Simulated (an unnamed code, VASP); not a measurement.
# HfN in VASP and in the unnamed code

INCAR

```
SYSTEM = HfN
PREC = Accurate ; ENCUT = 600
EDIFF = 1E-6 ; ISMEAR = 0
SIGMA = 0.15 ; LREAL = .FALSE.
LASPH = .TRUE. ; NELM = 120
ALGO = Normal ; ISIF = 2
LWAVE = .FALSE. ; LCHARG = .FALSE.
GGA = PE ; NBANDS = 14
GGA_COMPAT = .FALSE.
```

The input KPOINTS:

```
Automatic mesh
0
G
  22 22 22
  0 0 0
```

POSCAR

```
HfN
1.0
    0.0000000000      2.6420564619      2.4577269413
    2.2733974207      0.0000000000      2.4577269413
    2.2733974207      2.6420564619      0.0000000000
Hf N
1 1
Direct
    0.0000000000      0.0000000000      0.0000000000
    0.7500000000      0.7500000000      0.7500000000
```

Input for the unnamed code:

```yaml
crystal:
  lattice:
    - [0.0, 2.6420564619, 2.4577269413]
    - [2.2733974207, 0.0, 2.4577269413]
    - [2.2733974207, 2.6420564619, 0.0]
  atoms:
    - { symbol: Hf, position: [0.0, 0.0, 0.0] }
    - { symbol: "N", position: [0.75, 0.75, 0.75] }
basis:
  ecutwfc: 420
kpoints:
  mp_grid: { grid: [22, 22, 22] }
hamiltonian:
  xc: pbe
scf:
  occupations: { method: gaussian, width: 0.15 }
output:
  forces: true
  stress: true
  eigenvalues: true
```

Change from the starting cell: strain -0.0750 x Voigt [1, -1, 0, 0, 0, 0], atoms carried along.

Alike in both runs: task single point; functional PBE; k mesh 22 × 22 × 22; occupations gaussian, width 0.15 eV; no spin polarisation.

|  | VASP | unnamed code |
| --- | --- | --- |
| version | VASP 6.6.1 | unnamed code |
| potentials or method | VASP PAW PBE potentials, release 64 (Hf_pv, N) | scalar-relativistic, plane waves, PAW |
| plane-wave cutoff (eV) | 600 | 420 |
| valence electrons in the cell | 15 | 31 |

|  | VASP | unnamed code | unnamed code less VASP |
| --- | --- | --- | --- |
| gap on the k mesh at the Fermi level (eV) | none | none | - |
| pressure (GPa) | -1.0 | 0.2 | +1.17 |
| traceless stress, the component that is largest in VASP (GPa) | -11.56 | -11.50 | +0.063 |

A gap of «none» marks a metal or a gap that the smearing closes. The functional is the same, so the differences come from potentials, cutoffs and numerics. VASP's potentials hold 15 valence electrons a cell and the unnamed code's 31, so a difference there can come from the potentials and not from the codes.

Spin-orbit coupling is off throughout.

Cost of the runs:

|  | VASP | unnamed code |
| --- | --- | --- |
| wall time | not given | 69 s |
| run on | 1 core | 1 thread |
| processor | virtual AMD Turin | Arm Neoverse V2 |
| launch command | `mpirun -np 1 vasp_std > vasp.out` | `dft run input.yaml --threads 1 --pin off --max-ram 2560MiB --backend cpu --events-out ev --progress --plain --runs-dir out` |

Each time is that of a single run on a shared host, so it is rough. A time includes anything else that the run computed. The unnamed code was a development build.
